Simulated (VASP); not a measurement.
Ga2AsP: single point with r2SCAN

Crystal: Ga2AsP.

```xyz
16
Lattice="7.8627 0.0000 0.0000 0.0000 7.8627 0.0000 0.0000 0.0000 5.5532" Properties=species:S:1:pos:R:3 pbc="T T T"
P     0.0011    0.0321   -0.0005
P     0.0035    3.9386   -0.0113
P     3.9618    0.0276    0.0376
P     3.9286    3.9291    0.0024
Ga    0.0117    1.9730    4.2038
Ga    1.9598    0.0022    1.3459
Ga   -0.0156    5.8994    4.2072
Ga    1.9638    3.9322    1.3352
Ga    3.9254    1.9525    4.2149
Ga    5.9146   -0.0003    1.3470
Ga    3.9358    5.8708    4.2071
Ga    5.8866    3.9304    1.3420
As    1.9553    1.9828    2.7759
As    1.9692    5.8880    2.7865
As    5.9006    1.9721    2.7752
As    5.8924    5.8815    2.7659
```

```json
{
 "Program": "VASP 6.6.1",
 "Task": "single point",
 "Functional": "r2SCAN",
 "Potentials or basis": "VASP PAW PBE potentials, release 64 (P, Ga_d, As)",
 "Cutoff": "520 eV",
 "k mesh": "2 × 2 × 2",
 "Occupations": "fermi-dirac, width 0.02 eV",
 "Spin": "no spin polarisation",
 "Dipole correction": "no",
 "Further INCAR settings": "LREAL = Auto; ALGO = Normal; EDIFF = 1e-06; NBANDS = 86"
}
```

```yaml
Pressure: 0.1 GPa
Largest_force: 0.663 eV/Å
Band_gap_on_the_k_mesh: 1.50 eV
```

Forces on the atoms (eV/Å):
```
P    0.060 -0.332 -0.076
P   -0.112 -0.003  0.141
P   -0.319 -0.444 -0.376
P    0.006 -0.080 -0.028
Ga  -0.186  0.122  0.045
Ga   0.133 -0.002  0.034
Ga   0.137  0.112  0.088
Ga  -0.029  0.088 -0.042
Ga   0.079  0.124 -0.004
Ga   0.024  0.075  0.096
Ga  -0.005  0.406  0.249
Ga   0.155 -0.095 -0.175
As   0.169 -0.186 -0.025
As  -0.104  0.127 -0.087
As  -0.037 -0.077  0.105
As   0.029  0.163  0.055
```

Stress tensor (GPa, compression positive):
```
 0.55  0.00  0.08
 0.00  0.35 -0.25
 0.08 -0.25 -0.45
```

Levels at points of the mesh, in eV from the valence-band top:
```tsv
k point	band 68	band 69	band 70	band 71	band 72	band 73	band 74	band 75	band 76	band 77
(0.00, 0.00, 0.00)	-1.06	-1.04	-0.08	-0.04	0.00	1.50	1.55	1.81	1.90	1.95
(0.50, 0.00, 0.00)	-2.41	-1.45	-1.43	-0.32	-0.28	2.24	2.28	2.87	2.89	2.96
(0.00, 0.50, 0.00)	-2.44	-1.46	-1.42	-0.34	-0.30	2.23	2.24	2.88	2.89	2.94
(0.50, 0.50, 0.00)	-1.81	-1.77	-1.76	-1.75	-1.73	2.26	2.27	2.30	2.35	3.71
(0.00, 0.00, 0.50)	-1.24	-1.20	-1.17	-0.95	-0.93	1.58	1.60	1.63	1.63	2.09
(0.50, 0.00, 0.50)	-1.79	-1.72	-1.69	-1.29	-1.26	2.60	2.61	2.89	2.90	3.49
(0.00, 0.50, 0.50)	-1.82	-1.75	-1.68	-1.29	-1.26	2.57	2.61	2.87	2.91	3.50
(0.50, 0.50, 0.50)	-1.34	-1.27	-1.25	-1.23	-1.19	3.09	3.13	3.15	3.23	3.28
```

Run time: 28 min on 1 thread of AMD EPYC 7R13, on a shared host, peak memory 0.51 GiB.

Caveat: the k points lie up to 0.57 Å⁻¹ apart; the PAW data sets were made with another functional, which shifts forces and pressure a little. A k mesh can miss the band edges.
